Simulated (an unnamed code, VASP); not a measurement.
## Two plane-wave programs on Si

```
Si
1.0
    -3.18518    3.18518    3.18518
     3.18518   -3.18518    3.18518
     3.18518    3.18518   -3.18518
Si
8
Direct
  0.20448 0.20448 0.20448
  0.50000 0.00000 0.29552
  0.29552 0.50000 0.00000
  0.00000 0.29552 0.50000
  0.79552 0.79552 0.79552
  0.50000 0.00000 0.70448
  0.70448 0.50000 0.00000
  0.00000 0.70448 0.50000
```

Change from the starting cell: strain -0.030 along x and y, -0.030 along z, atoms carried along.

Alike in both runs: task single point; functional LDA; k mesh 8 × 8 × 8; occupations gaussian, width 0.15 eV; no spin polarisation.

|  | VASP | unnamed code |
| --- | --- | --- |
| version | VASP 6.6.1 | unnamed code |
| potentials or method | VASP PAW LDA potentials, release 64 (Si) | scalar-relativistic, plane waves, PAW |
| plane-wave cutoff (eV) | 520 | 420 |
| valence electrons in the cell | 32 | 32 |

|  | VASP | unnamed code | unnamed code less VASP |
| --- | --- | --- | --- |
| gap on the k mesh at the Fermi level (eV) | none | none | - |
| pressure (GPa) | 11.7 | 11.6 | -0.09 |
| rms of the force components (eV/Å) | 0.273 | 0.268 | -0.0049 |

LDA's correlation is that of Perdew and Zunger in VASP and of Perdew and Wang (1992) in the unnamed code. Atom by atom the forces differ by 0.005 eV/Å (rms over components). A gap of «none» marks a metal or a gap that the smearing closes.

Run times:

- unnamed code: 11 s of wall time on 2 threads of an AMD EPYC (Zen 3), started by `dft run input.yaml --threads 2 --pin off --max-ram 5120MiB --backend cpu --events-out ev --progress --plain --runs-dir out`.

Each time is that of a single run on a shared host, so it is rough. A time includes anything else that the run computed. The unnamed code was a development build.
